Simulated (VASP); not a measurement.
Wanted: the native input for a VASP 6.6.1 run.

```
Task                   : single point
Functional             : PBE
Potentials or basis    : VASP PAW PBE potentials, release 64 (Ti_sv, Sn_d, O)
Cutoff                 : 520 eV
k mesh                 : 4 × 4 × 4
Occupations            : gaussian, width 0.1 eV
Spin                   : collinear spin
Starting moments       : [1.0, 0.0, 0.0, 0.0, 0.0, 0.0, 0.0, 0.0, 0.0, 0.0, 0.0, 0.0] μB
Dipole correction      : no
Further INCAR settings : ALGO = Normal; EDIFF = 1e-06; NBANDS = 67
```

The structure of TiSn3O8 lies in POSCAR:

```
TiSn3O8
1.0
   -3.1765610926      3.3840221798      3.3783566651
    3.1765610926     -3.3840221798      3.3783566651
    3.1765610926      3.3840221798     -3.3783566651
Ti Sn O
1 3 8
Direct
    0.5000000000      0.0000000000      0.5000000000
    0.0000000000      0.7487755506      0.7487755506
    0.0000000000      0.2512244494      0.2512244494
    0.5000000000      0.5000000000      0.0000000000
    0.6894888166      0.7620858864      0.4515747030
    0.6894888166      0.2379141136      0.9274029302
    0.2003398265      0.7003398265      0.5000000000
    0.1960215032      0.1960215032      0.0000000000
    0.3105111834      0.7620858864      0.0725970698
    0.3105111834      0.2379141136      0.5484252970
    0.7996601735      0.2996601735      0.5000000000
    0.8039784968      0.8039784968      0.0000000000
```

These files were run (other wordings do the same):

INCAR

```
PREC     = Accurate       # precision mode
ENCUT    = 520            # plane-wave cutoff, eV
EDIFF    = 1E-6           # SCF threshold, eV
ISMEAR   = 0              # smearing method
SIGMA    = 0.1            # smearing width, eV
LREAL    = False          # projectors in reciprocal space
LASPH    = True           # aspherical terms in the spheres
NELM     = 150            # most SCF steps
ALGO     = Normal         # electronic algorithm
ISIF     = 2              # what is computed and relaxed
LWAVE    = False          # write WAVECAR
LCHARG   = False          # write CHGCAR
ISPIN    = 2              # spin polarisation
MAGMOM   = 1 0 0 0 0 0 0 0 0 0 0 0 # initial moments
LORBIT   = 11             # projections on sites
LMAXMIX  = 4              # l up to which the mixer works
GGA      = PE             # functional
NBANDS   = 67             # bands
```

KPOINTS

```
Automatic mesh
0
Gamma
  4 4 4
```

Potentials or basis: VASP PAW PBE potentials, release 64 (Ti_sv, Sn_d, O).

The run is started by

```sh
$ cat potpaw_PBE.64/Ti_sv/POTCAR potpaw_PBE.64/Sn_d/POTCAR potpaw_PBE.64/O/POTCAR > POTCAR
$ mpirun -np 1 vasp_std > vasp.out
```

It gave:

```json
{
 "Pressure": "0.6 GPa",
 "Largest force": "0.021 eV/Å",
 "Band gap on the k mesh": "1.71 eV",
 "Net moment": "0.00 μB per cell",
 "Valence electrons inside the program's atomic spheres": "Ti 10.10; Sn 12.27, 12.25 (each value once); O 5.04, 5.06 (each value once)"
}
```

Caveat: spin-orbit coupling is left out, which moves the levels of the heavy elements.

Run time: 13 min on 1 thread of Oxide Virtual Turin-like Processor, with other jobs on the host, peak memory 0.52 GiB.
